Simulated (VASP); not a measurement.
# ZnO (P6_3mc) in VASP: further runs

The runs below take ZnO through single point, with PBE+D3(BJ).

Everything below comes from runs of VASP 6.6.1. Logs are shortened: lines on timing, memory, paths and dates and some standing lists are left out, and cuts for length are marked.

**What was measured.**

From “Electronic structure of alkaline earth and post-transition metal oxides”, 2009, arxiv:0908.1581, for a bulk crystal of ZnO: band gap 3.37 eV.

The results are compared with them further down.

## 1. The cell of the first run

It takes space group P6_3mc (No. 186, hexagonal). The conventional cell has a = 3.259 Å, b = 3.259 Å, c = 5.261 Å, α = 90.00°, β = 90.00°, γ = 120.00°. Within 2.6 Å of Zn (site symmetry 3m) lie 4 O at 1.99 Å. O (site symmetry 3m) has 4 Zn at 1.99 Å within 2.6 Å.

## 2. Single point, PBE+D3(BJ)

INCAR

```
SYSTEM = ZnO
PREC = Accurate
ENCUT = 600
EDIFF = 1E-6
ISMEAR = 0
SIGMA = 0.01
LREAL = .False.
LASPH = .True.
NELM = 120
ALGO = Normal
ISIF = 2
LWAVE = .False.
LCHARG = .False.
GGA = PE
IVDW = 12
NBANDS = 26
GGA_COMPAT = .False.
```

KPOINTS

```
Automatic mesh
0
Gamma
  8 8 4
  0 0 0
```

POSCAR

```
ZnO
1.0
    3.2585857215      0.0000000000      0.0000000000
   -1.6292928607      2.8220180152      0.0000000000
    0.0000000000      0.0000000000      5.2610249577
Zn O
2 2
Direct
    0.3333333333      0.6666666667      0.5000282081
    0.6666666667      0.3333333333      0.0000282081
    0.6666666667      0.3333333333      0.3789817919
    0.3333333333      0.6666666667      0.8789817919
```

Potentials or basis: VASP PAW PBE potentials, release 64 (Zn, O).

Started as:

```console
$ cat potpaw_PBE.64/Zn/POTCAR potpaw_PBE.64/O/POTCAR > POTCAR
$ mpirun -np 1 vasp_std > vasp.out
```

OUTCAR:

```text
SYSTEM = ZnO
   PREC = Accurate
   ENCUT = 600
   EDIFF = 1E-6
   ISMEAR = 0
   LREAL = .False.
   LASPH = .True.
   NELM = 120
   ISIF = 2
   GGA = PE
   IVDW = 12
 IVDW          = 12

 ion  position               nearest neighbor table
   1  0.333  0.667  0.500-   3 1.99   3 1.99   3 1.99   4 1.99
   2  0.667  0.333  0.000-   4 1.99   4 1.99   4 1.99   3 1.99
   3  0.667  0.333  0.379-   1 1.99   1 1.99   1 1.99   2 1.99
   4  0.333  0.667  0.879-   2 1.99   2 1.99   2 1.99   1 1.99

  LATTYP: Found a hexagonal cell.
 ALAT       =     3.2585857215
 C/A-ratio  =     1.6145117567

  Lattice vectors:

 A1 = (   3.2585857215,   0.0000000000,   0.0000000000)
 A2 = (  -1.6292928607,   2.8220180152,   0.0000000000)
 A3 = (   0.0000000000,   0.0000000000,   5.2610249577)

Analysis of symmetry for initial positions (statically):
=====================================================================
 Subroutine PRICEL returns:
 Original cell was already a primitive cell.

 Routine SETGRP: Setting up the symmetry group for a
 hexagonal supercell.

 Subroutine GETGRP returns: Found 12 space group operations
 (whereof  6 operations were pure point group operations)
 out of a pool of 24 trial point group operations.

The static configuration has the point symmetry C_3v.
 The point group associated with its full space group is C_6v.

Analysis of symmetry for dynamics (positions and initial velocities):
=====================================================================
 Subroutine PRICEL returns:
 Original cell was already a primitive cell.

 Routine SETGRP: Setting up the symmetry group for a
 hexagonal supercell.

 Subroutine GETGRP returns: Found 12 space group operations
 (whereof  6 operations were pure point group operations)
 out of a pool of 24 trial point group operations.

The dynamic configuration has the point symmetry C_3v.
 The point group associated with its full space group is C_6v.

 Subroutine INISYM returns: Found 12 space group operations
 (whereof  6 operations are pure point group operations),
 and found     1 'primitive' translations

----------------------------------------------------------------------------------------

                                     Primitive cell

  volume of cell :      48.3793

  direct lattice vectors                    reciprocal lattice vectors
     3.258585721  0.000000000  0.000000000     0.306881600  0.177178174  0.000000000
    -1.629292861  2.822018015  0.000000000     0.000000000  0.354356349  0.000000000
[... 91 lines left out ...]
   EDIFFG = 0.1E-04   stopping-criterion for IOM
   NSW    =      0    number of steps for IOM
   IBRION =     -1    ionic relax: 0-MD 1-quasi-New 2-CG
   NFREE  =      0    steps in history (QN), initial steepest desc. (CG)
   ISIF   =      2    stress and relaxation
   ISYM   =      2    0-nonsym 1-usesym 2-fastsym
   POTIM  = 0.5000    time-step for ionic-motion
   TEBEG  =    0.0;   TEEND  =   0.0 temperature during run
   PSTRESS=    0.0 pullay stress
   NELECT =      36.0000    total number of electrons
   NUPDOWN=      -1.0000    fix difference up-down
   EMIN   =  10.00;   EMAX   =-10.00  energy-range for DOS
   EFERMI =   0.00;   METHOD = LEGACY
   ISMEAR =     0;   SIGMA  =   0.01  broadening in eV -4-tet -1-fermi 0-gaus
   EFERMI_NEDOS =   21; number of points for ismear=-14 and -15
   IALGO  =     38    algorithm
   IMIX   =      4    mixing-type and parameters
     AMIX     =   0.40;   BMIX     =  1.00
     AMIX_MAG =   1.60;   BMIX_MAG =  1.00
  volume/ion in A,a.u.               =      12.09        81.62
  Fermi-wavevector in a.u.,A,eV,Ry     =   1.483506  2.803419 29.943556  2.200789
  Thomas-Fermi vector in A             =   2.597159
   LORBIT       =      0    0 simple, 1 ext, 2 COOP (PROOUT), +10 PAW based schemes
   GGA     = PE    functional components
   LHFCALC =     F    Hartree Fock is set to
   AEXX    =    0.0000 exact exchange contribution
   IVDW    =    12    specifies the selected vdW correction
   LEPSILON=     F    determine dielectric tensor
   LRPA    =     F    only Hartree local field effects (RPA)
 non-spin polarized calculation
 Gauss-broadening in eV      SIGMA  =   0.01
  energy-cutoff  :      600.00
  volume of cell :       48.38
 maximum number of plane-waves:      1642
 NGX is ok and might be reduce to    28

 number of electron      36.0000014 magnetization

 Free energy of the ion-electron system (eV)
  ---------------------------------------------------
  ext. energy  EPLUGINS =         0.00000000
  ---------------------------------------------------
  free energy    TOTEN  =       -17.85059988 eV

  energy without entropy =      -17.85059988  energy(sigma->0) =      -17.85059988

 E-fermi :   1.1397     XC(G=0): -10.8248

 val. band max:        1.0605425684   @ k =   0.0000   0.0000   0.0000
 cond. band min:       1.8166481844   @ k =   0.0000   0.0000   0.0000
 fundamental gap:      0.7561056160
 Fermi energy:         1.1397355828

 k-point     1 :       0.0000    0.0000    0.0000
  band No.  band energies     occupation
      1     -16.9049      2.00000
      2     -16.2103      2.00000
      3      -4.5616      2.00000
      4      -4.5616      2.00000
      5      -4.5215      2.00000
      6      -4.4650      2.00000
[... 685 lines left out ...]
     25      14.6394      0.00000
     26      14.6394      0.00000

 [... further k-points ...]

------------------------ aborting loop because EDIFF is reached ----------------------------------------

 Edisp (eV)   -0.88215

 E8    (eV) :    -0.3329

  FORCE on cell =-STRESS in cart. coord.  units (eV):
  Direction    XX          YY          ZZ          XY          YZ          ZX
  --------------------------------------------------------------------------------------
  -------------------------------------------------------------------------------------
  Total       0.11717     0.11717     0.11774     0.00000    -0.00000     0.00000
  in kB       3.88040     3.88040     3.89934     0.00000    -0.00000     0.00000
  external pressure =        3.89 kB  Pullay stress =        0.00 kB

 VOLUME and BASIS-vectors are now :
 -----------------------------------------------------------------------------
  energy-cutoff  :      600.00
  volume of cell :       48.38
      direct lattice vectors                 reciprocal lattice vectors
     3.258585721  0.000000000  0.000000000     0.306881600  0.177178174  0.000000000
    -1.629292861  2.822018015  0.000000000     0.000000000  0.354356349  0.000000000
     0.000000000  0.000000000  5.261024958     0.000000000  0.000000000  0.190077030

 POSITION                                       TOTAL-FORCE (eV/Angst)
 -----------------------------------------------------------------------------------
     -0.00000      1.88135      2.63066        -0.000000      0.000000      0.001126
      1.62929      0.94067      0.00015         0.000000      0.000000      0.001126
      1.62929      0.94067      1.99383         0.000000     -0.000000     -0.001126
     -0.00000      1.88135      4.62435        -0.000000      0.000000     -0.001126
 -----------------------------------------------------------------------------------
    total drift:                                0.000000      0.000000     -0.000260

  FREE ENERGIE OF THE ION-ELECTRON SYSTEM (eV)
  ---------------------------------------------------
  free  energy   TOTEN  =       -18.7327531742 eV

  energy  without entropy=      -18.7327531742  energy(sigma->0) =      -18.73275317
```

stdout:

```text
POSCAR found type information on POSCAR ZnO
 POSCAR found :  2 types and       4 ions
 scaLAPACK will be used
 LDA part: xc-table for (Slater+PW92), standard interpolation
 POSCAR, INCAR and KPOINTS ok, starting setup
 FFT: planning ... GRIDC
 FFT: planning ... GRID_SOFT
 FFT: planning ... GRID
 WAVECAR not read
 entering main loop
```

It took 49 s on 1 thread of Intel Xeon (Emerald Rapids), shared host; peak memory 0.2 GiB.

Results:

| Item | Value |
| --- | --- |
| Free energy | -18.7328 eV |
| Pressure | 0.4 GPa |
| Band gap on the k mesh | 0.76 eV |
| Dispersion energy per atom | -0.221 eV |

Caveat: three body term missing; semilocal functionals underestimate gaps, and a narrow one can read as zero.

## 3. Single point, PBE+D3(BJ)

This run uses another cell than the first one, of 11.90 Å³/atom.

INCAR

```
PREC = Accurate
ENCUT = 600
EDIFF = 1E-6
ISMEAR = 0
SIGMA = 0.01
LREAL = F
LASPH = T
NELM = 120
ALGO = Normal
ISIF = 2
LWAVE = F
LCHARG = F
GGA = PE
IVDW = 12
NBANDS = 26
GGA_COMPAT = F
```

KPOINTS

```
regular mesh
0
Gamma
  8 8 4
```

POSCAR

```
ZnO
1.0
    3.2493080000      0.0000000000      0.0000000000
   -1.6246540000      2.8139830000      0.0000000000
    0.0000000000      0.0000000000      5.2057090000
Zn O
2 2
Direct
    0.3333333333      0.6666666667      0.5000000000
    0.6666666667      0.3333333333      0.0000000000
    0.6666666667      0.3333333333      0.3790100000
    0.3333333333      0.6666666667      0.8790100000
```

Potentials or basis: VASP PAW PBE potentials, release 64 (Zn, O).

Started as:

```console
$ cat potpaw_PBE.64/Zn/POTCAR potpaw_PBE.64/O/POTCAR > POTCAR
$ mpirun -np 1 vasp_std > vasp.out
```

Run time: 46 s. Hardware: 1 thread of Intel Xeon 8481C, shared host; peak memory 0.2 GiB.

It converged, with:

| Quantity | Value |
| --- | --- |
| Free energy | -18.7226 eV |
| Pressure | 2.7 GPa |
| Largest force | 0.073 eV/Å |
| Band gap on the k mesh | 0.79 eV |
| Dispersion energy per atom | -0.224 eV |

Forces in eV/Å, atoms in the order of the input:
```
Zn   0.000  0.000 -0.073
Zn   0.000  0.000 -0.073
O    0.000  0.000  0.073
O    0.000  0.000  0.073
```

Stress tensor (GPa, compression positive):
```
2.13 0.00 0.00
0.00 2.13 0.00
0.00 0.00 3.94
```

Levels at points of the mesh, in eV from the valence-band top:
```csv
k point,band 16,band 17,band 18,band 19,band 20,band 21
"(0.00, 0.00, 0.00)",-0.07,0.00,0.00,0.79,5.21,8.26
"(0.50, 0.00, 0.00)",-2.28,-1.28,-0.83,5.77,6.86,7.62
"(0.00, 0.00, 0.50)",-0.40,-0.40,-0.40,3.46,3.46,10.12
"(0.50, 0.00, 0.50)",-1.51,-1.35,-1.35,5.72,5.72,8.42
```

Caveat: three body term missing; semilocal functionals underestimate gaps, and a narrow one can read as zero.

## 4. How close it comes

Step 2. A measured gap of ZnO is 3.37 eV (quoted in “Electronic structure of alkaline earth and post-transition metal oxides”, 2009, arxiv:0908.1581); the calculated 0.76 eV misses it by -2.61 eV. So large a miss can be the level of theory's own, or it may mean another phase, state or a wrong row. The value is that of PBE+D3(BJ), without temperature or zero-point motion. Semilocal functionals fall short of measured gaps as a rule.
